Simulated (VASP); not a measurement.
# GaN (R3m) in VASP: notebook

The runs below take GaN through single point, with PBE.

Everything below comes from runs of VASP 6.6.1. Logs are shortened: lines on timing, memory, paths and dates and some standing lists are left out, and cuts for length are marked.

**1. The cell of the first run**

The structure is trigonal, space group R3m (No. 160). The conventional cell has a = 2.670 Å, b = 2.670 Å, c = 11.119 Å, α = 90.00°, β = 90.00°, γ = 120.00°. Ga (site symmetry 3m) has 3 N at 1.80 Å within 2.4 Å. Within 2.4 Å of N (site symmetry 3m) lie 3 Ga at 1.80 Å.

**2. Single point, PBE**

INCAR reads:

```
ALGO     = Normal         # electronic algorithm
EDIFF    = 1E-6           # SCF threshold, eV
ENCUT    = 520            # plane-wave cutoff, eV
GGA      = PE             # functional
ISIF     = 2              # what is computed and relaxed
ISMEAR   = 0              # smearing method
LASPH    = True           # aspherical terms in the spheres
LCHARG   = True           # write CHGCAR
LELF     = True           # ELF
LREAL    = False          # projectors in reciprocal space
LVHAR    = True         
LWAVE    = False          # write WAVECAR
NBANDS   = 16             # bands
NELM     = 80             # most SCF steps
PREC     = Accurate       # precision mode
SIGMA    = 0.05           # smearing width, eV
```

KPOINTS reads:

```
k-points
0
Gamma
  12 12 12
```

POSCAR reads:

```
GaN
1.0
    0.8811465666      2.7693177807      2.7693177807
    2.7693177807      0.8811465666      2.7693177807
    2.7693177807      2.7693177807      0.8811465666
Ga N
1 1
Direct
    0.0000000000      0.0000000000      0.0000000000
    0.7500000000      0.7500000000      0.7500000000
```

Potentials or basis: VASP PAW PBE potentials, release 64 (Ga_d, N).

On the command line:

```console
cat potpaw_PBE.64/Ga_d/POTCAR potpaw_PBE.64/N/POTCAR > POTCAR
mpirun -np 1 vasp_std > vasp.out
```

OUTCAR:

```text
EDIFF = 1E-6
   ENCUT = 520
   GGA = PE
   ISIF = 2
   ISMEAR = 0
   LASPH = True
   LREAL = False
   NELM = 80
   PREC = Accurate

 ion  position               nearest neighbor table
   1  0.000  0.000  0.000-   2 1.80   2 1.80   2 1.80
   2  0.750  0.750  0.750-   1 1.80   1 1.80   1 1.80

  LATTYP: Found a trigonal (rhomboedric) cell.
 ALAT       =     4.0143070651
 COS(alpha) =     0.7787610620

  Lattice vectors:

 A1 = (   0.8811465666,   2.7693177807,   2.7693177807)
 A2 = (   2.7693177807,   0.8811465666,   2.7693177807)
 A3 = (   2.7693177807,   2.7693177807,   0.8811465666)

Analysis of symmetry for initial positions (statically):
=====================================================================
 Subroutine PRICEL returns:
 Original cell was already a primitive cell.

 Routine SETGRP: Setting up the symmetry group for a
 trigonal (rhombohedral) supercell.

 Subroutine GETGRP returns: Found  6 space group operations
 (whereof  6 operations were pure point group operations)
 out of a pool of 12 trial point group operations.

The static configuration has the point symmetry C_3v.

Analysis of symmetry for dynamics (positions and initial velocities):
=====================================================================
 Subroutine PRICEL returns:
 Original cell was already a primitive cell.

 Routine SETGRP: Setting up the symmetry group for a
 trigonal (rhombohedral) supercell.

 Subroutine GETGRP returns: Found  6 space group operations
 (whereof  6 operations were pure point group operations)
 out of a pool of 12 trial point group operations.

The dynamic configuration has the point symmetry C_3v.

 Subroutine INISYM returns: Found  6 space group operations
 (whereof  6 operations are pure point group operations),
 and found     1 'primitive' translations

----------------------------------------------------------------------------------------

                                     Primitive cell

  volume of cell :      22.8877

  direct lattice vectors                    reciprocal lattice vectors
     0.881146567  2.769317781  2.769317781    -0.301152484  0.228460505  0.228460505
     2.769317781  0.881146567  2.769317781     0.228460505 -0.301152484  0.228460505
     2.769317781  2.769317781  0.881146567     0.228460505  0.228460505 -0.301152484

  length of vectors
     4.014307065  4.014307065  4.014307065     0.441680001  0.441680001  0.441680001

  position of ions in fractional coordinates (direct lattice)
     0.000000000  0.000000000  0.000000000
     0.750000000  0.750000000  0.750000000

  ion indices of the primitive-cell ions
   primitive index   ion index
                 1           1
                 2           2

----------------------------------------------------------------------------------------

 KPOINTS: k-points

Automatic generation of k-mesh.
 Grid dimensions read from file:
 generate k-points for:   12   12   12

 Generating k-lattice:

  Cartesian coordinates                     Fractional coordinates (reciprocal lattice)
    -0.025096040  0.019038375  0.019038375     0.083333333  0.000000000  0.000000000
     0.019038375 -0.025096040  0.019038375     0.000000000  0.083333333  0.000000000
     0.019038375  0.019038375 -0.025096040     0.000000000  0.000000000  0.083333333

  Length of vectors
     0.036806667  0.036806667  0.036806667

  Shift w.r.t. Gamma in fractional coordinates (k-lattice)
     0.000000000  0.000000000  0.000000000

 Subroutine IBZKPT returns following result:
 ===========================================

 Found    189 irreducible k-points:

 Following reciprocal coordinates:
            Coordinates               Weight
  0.000000  0.000000  0.000000      1.000000
  0.083333 -0.000000 -0.000000      6.000000
  0.166667 -0.000000 -0.000000      6.000000
  0.250000  0.000000  0.000000      6.000000
  0.333333  0.000000  0.000000      6.000000
  0.416667  0.000000  0.000000      6.000000
[... 16 lines left out ...]
  0.500000  0.166667  0.000000     12.000000
 -0.416667  0.166667  0.000000     12.000000
 [... further k-points ...]
   k-points           NKPTS =    189   k-points in BZ     NKDIM =    189   number of bands    NBANDS=     16
   number of dos      NEDOS =    301   number of ions     NIONS =      2
   total plane-waves  NPLWV =  27000
   dimension x,y,z NGX =    30 NGY =   30 NGZ =   30
   dimension x,y,z NGXF=    60 NGYF=   60 NGZF=   60
   ions per type =               1   1
   NGX,Y,Z   is equivalent  to a cutoff of  12.42, 12.42, 12.42 a.u.
   NGXF,Y,Z  is equivalent  to a cutoff of  24.85, 24.85, 24.85 a.u.
 SYSTEM =  unknown system
   PREC   = accura    normal or accurate (medium, high low for compatibility)
   ISTART =      0    job   : 0-new  1-cont  2-samecut
   ICHARG =      2    charge: 1-file 2-atom 10-const
   ISPIN  =      1    spin polarized calculation?
   LNONCOLLINEAR =      F non collinear calculations
   LSORBIT =      F    spin-orbit coupling
   LASPH  =      T    aspherical Exc in radial PAW
   ENCUT  =  520.0 eV  38.22 Ry    6.18 a.u.   7.46  7.46  7.46*2*pi/ulx,y,z
   NELM   =     80;   NELMIN=  2; NELMDL= -5     # of ELM steps
   EDIFF  = 0.1E-05   stopping-criterion for ELM
   LREAL  =      F    real-space projection
   EDIFFG = 0.1E-04   stopping-criterion for IOM
   NSW    =      0    number of steps for IOM
   IBRION =     -1    ionic relax: 0-MD 1-quasi-New 2-CG
   NFREE  =      0    steps in history (QN), initial steepest desc. (CG)
   ISIF   =      2    stress and relaxation
   ISYM   =      2    0-nonsym 1-usesym 2-fastsym
   POTIM  = 0.5000    time-step for ionic-motion
   TEBEG  =    0.0;   TEEND  =   0.0 temperature during run
   PSTRESS=    0.0 pullay stress
   NELECT =      18.0000    total number of electrons
   NUPDOWN=      -1.0000    fix difference up-down
   EMIN   =  10.00;   EMAX   =-10.00  energy-range for DOS
   EFERMI =   0.00;   METHOD = LEGACY
   ISMEAR =     0;   SIGMA  =   0.05  broadening in eV -4-tet -1-fermi 0-gaus
   EFERMI_NEDOS =   21; number of points for ismear=-14 and -15
   IALGO  =     38    algorithm
   IMIX   =      4    mixing-type and parameters
     AMIX     =   0.40;   BMIX     =  1.00
     AMIX_MAG =   1.60;   BMIX_MAG =  1.00
  volume/ion in A,a.u.               =      11.44        77.23
  Fermi-wavevector in a.u.,A,eV,Ry     =   1.511117  2.855596 31.068543  2.283473
  Thomas-Fermi vector in A             =   2.621216
   LORBIT       =      0    0 simple, 1 ext, 2 COOP (PROOUT), +10 PAW based schemes
   GGA     = PE    functional components
   LHFCALC =     F    Hartree Fock is set to
   AEXX    =    0.0000 exact exchange contribution
   IVDW    =     0    specifies the selected vdW correction
   LEPSILON=     F    determine dielectric tensor
   LRPA    =     F    only Hartree local field effects (RPA)
 non-spin polarized calculation
 Gauss-broadening in eV      SIGMA  =   0.05
  energy-cutoff  :      520.00
  volume of cell :       22.89
 maximum number of plane-waves:       631
 NGX is ok and might be reduce to    30
   NGX = 15   NGY = 15   NGZ = 15

 number of electron      17.9999996 magnetization

 Free energy of the ion-electron system (eV)
  ---------------------------------------------------
  ext. energy  EPLUGINS =         0.00000000
  ---------------------------------------------------
  free energy    TOTEN  =        -8.61171458 eV

  energy without entropy =       -8.61001338  energy(sigma->0) =       -8.61086398

 E-fermi :   6.0600     XC(G=0): -11.5876

 val. band max:        6.0595850028   @ k =   0.5000   0.4167   0.3333
 cond. band min:       6.0681305893   @ k =   0.4167   0.2500   0.2500
 fundamental gap:      0.0085455866
 Fermi energy:         6.0600211904

 k-point     1 :       0.0000    0.0000    0.0000
  band No.  band energies     occupation
      1     -12.0026      2.00000
      2      -8.8660      2.00000
      3      -8.8660      2.00000
      4      -8.6905      2.00000
      5      -8.3861      2.00000
      6      -8.3861      2.00000
[... 8 lines left out ...]
     15      27.4801      0.00000
     16      27.4801      0.00000

 k-point     2 :       0.0833   -0.0000   -0.0000
  band No.  band energies     occupation
      1     -11.8908      2.00000
      2      -8.8709      2.00000
      3      -8.8347      2.00000
      4      -8.6651      2.00000
      5      -8.3893      2.00000
      6      -8.3862      2.00000
[... 8 lines left out ...]
     15      26.0078      0.00000
     16      27.0764      0.00000

 k-point     3 :       0.1667   -0.0000   -0.0000
  band No.  band energies     occupation
      1     -11.5960      2.00000
      2      -8.8541      2.00000
      3      -8.7544      2.00000
      4      -8.6200      2.00000
      5      -8.3912      2.00000
      6      -8.3416      2.00000
[... 8 lines left out ...]
     15      24.1082      0.00000
     16      26.5007      0.00000

 k-point     4 :       0.2500    0.0000    0.0000
  band No.  band energies     occupation
      1     -11.2437      2.00000
      2      -8.8194      2.00000
      3      -8.6692      2.00000
      4      -8.5579      2.00000
      5      -8.3654      2.00000
      6      -8.1171      2.00000
[... 8 lines left out ...]
     15      23.1874      0.00000
     16      25.2569      0.00000
[... 324 lines left out ...]
 k-point    22 :       0.4167    0.1667    0.0000
  band No.  band energies     occupation
      1     -10.8890      2.00000
      2      -8.7769      2.00000
      3      -8.6718      2.00000
      4      -8.5155      2.00000
      5      -8.3051      2.00000
      6      -7.1093      2.00000
[... 8 lines left out ...]
     15      22.5559      0.00000
     16      26.4014      0.00000

 k-point    23 :       0.5000    0.1667    0.0000
  band No.  band energies     occupation
      1     -10.8008      2.00000
      2      -8.8097      2.00000
      3      -8.6761      2.00000
      4      -8.4165      2.00000
      5      -8.2875      2.00000
      6      -6.2775      2.00000
[... 8 lines left out ...]
     15      23.3055      0.00000
     16      26.3781      0.00000

 k-point    24 :      -0.4167    0.1667    0.0000
  band No.  band energies     occupation
      1     -10.7776      2.00000
      2      -8.8200      2.00000
      3      -8.6863      2.00000
      4      -8.3467      2.00000
      5      -8.3107      2.00000
      6      -5.8668      2.00000
[... 8 lines left out ...]
     15      23.6808      0.00000
     16      26.3898      0.00000

 [... further k-points ...]
[... 5 lines left out ...]
  --------------------------------------------------------------------------------------
  -------------------------------------------------------------------------------------
  Total        7.5880671      7.5880671      7.5880671     -4.8014646     -4.8014646     -4.8014646
  in kB      531.1763294    531.1763294    531.1763294   -336.1098809   -336.1098809   -336.1098809
  external PRESSURE =     531.1763294 kB  Pullay stress =       0.0000000 kB

 VOLUME and BASIS-vectors are now :
 -----------------------------------------------------------------------------
  energy-cutoff  :      520.00
  volume of cell :       22.89
      direct lattice vectors                 reciprocal lattice vectors
     0.881146567  2.769317781  2.769317781    -0.301152484  0.228460505  0.228460505
     2.769317781  0.881146567  2.769317781     0.228460505 -0.301152484  0.228460505
     2.769317781  2.769317781  0.881146567     0.228460505  0.228460505 -0.301152484

 POSITION                                       TOTAL-FORCE (eV/Angst)
 -----------------------------------------------------------------------------------
      0.00000      0.00000      0.00000        -0.771359     -0.771359     -0.771359
      4.81484      4.81484      4.81484         0.771359      0.771359      0.771359
 -----------------------------------------------------------------------------------
    total drift:                               -0.000408     -0.000408     -0.000408

  FREE ENERGIE OF THE ION-ELECTRON SYSTEM (eV)
  ---------------------------------------------------
  free  energy   TOTEN  =        -8.6117145756 eV

  energy  without entropy=       -8.6100133798  energy(sigma->0) =       -8.61086398
```

Wall time 47 s (1 thread of Intel Xeon 6975P-C (Granite Rapids), shared host); peak memory 0.22 GiB.

What came out:

```
Free energy            : -8.6117 eV
Pressure               : 53.1 GPa
Largest force          : 1.336 eV/Å
Band gap on the k mesh : zero (band 9 reaches 6.59 eV, above the bottom of band 10 at 5.50 eV)
```

Forces on the atoms (eV/Å):
```
Ga  -0.771 -0.771 -0.771
N    0.771  0.771  0.771
```

Caveat: forces of over 1 eV/Å act on the atoms, so gaps and moduli don't describe the material at rest.

**3. Single point, PBE**

INCAR reads:

```
ALGO = Normal ; EDIFF = 1E-6
ENCUT = 520 ; GGA = PE
ISIF = 2 ; ISMEAR = 0
LASPH = T ; LCHARG = F
LREAL = F ; LWAVE = F
NBANDS = 16 ; NELM = 80
PREC = Accurate ; SIGMA = 0.05
```

KPOINTS is that of step 2.

POSCAR reads:

```
GaN
1.0
    0.1171426800      2.3135679298      2.3135679298
    2.3135679298      0.1171426800      2.3135679298
    2.3135679298      2.3135679298      0.1171426800
Ga N
1 1
Direct
    0.0000000000      0.0000000000      0.0000000000
    0.7500000000      0.7500000000      0.7500000000
```

Potentials or basis: VASP PAW PBE potentials, release 64 (Ga_d, N).

On the command line:

```console
cat potpaw_PBE.64/Ga_d/POTCAR potpaw_PBE.64/N/POTCAR > POTCAR
mpirun -np 1 vasp_std > vasp.out
```

It took 18 s on 1 thread of Intel Xeon 6975P-C (Granite Rapids), shared host; peak memory 0.18 GiB.

The run converged. Its results:

```yaml
Free_energy: -12.0400 eV
Pressure: 6.6 GPa
Largest_force: 0.521 eV/Å
Band_gap_on_the_k_mesh: 1.45 eV, direct
```

Forces in eV/Å, atoms in the order of the input:
```
Ga  -0.301 -0.301 -0.301
N    0.301  0.301  0.301
```

Stress tensor (GPa, compression positive):
```
 6.64 -9.19 -9.19
-9.19  6.64 -9.19
-9.19 -9.19  6.64
```

Levels at points of the mesh, in eV from the valence-band top:
```tsv
k point	band 5	band 6	band 7	band 8	band 9	band 10	band 11	band 12	band 13	band 14
(0.00, 0.00, 0.00)	-13.25	-13.25	-0.36	0.00	0.00	1.45	9.19	10.84	10.84	17.11
(0.50, 0.00, 0.00)	-13.18	-11.89	-7.12	-1.23	-1.15	4.25	8.51	9.82	10.53	15.41
(0.50, 0.50, 0.00)	-13.17	-11.56	-6.24	-3.09	-2.51	3.15	6.67	11.36	13.79	14.11
(0.50, 0.50, 0.50)	-13.22	-12.29	-7.25	-0.74	-0.74	5.14	8.25	10.99	10.99	16.08
```

[end of part 1 of 2]
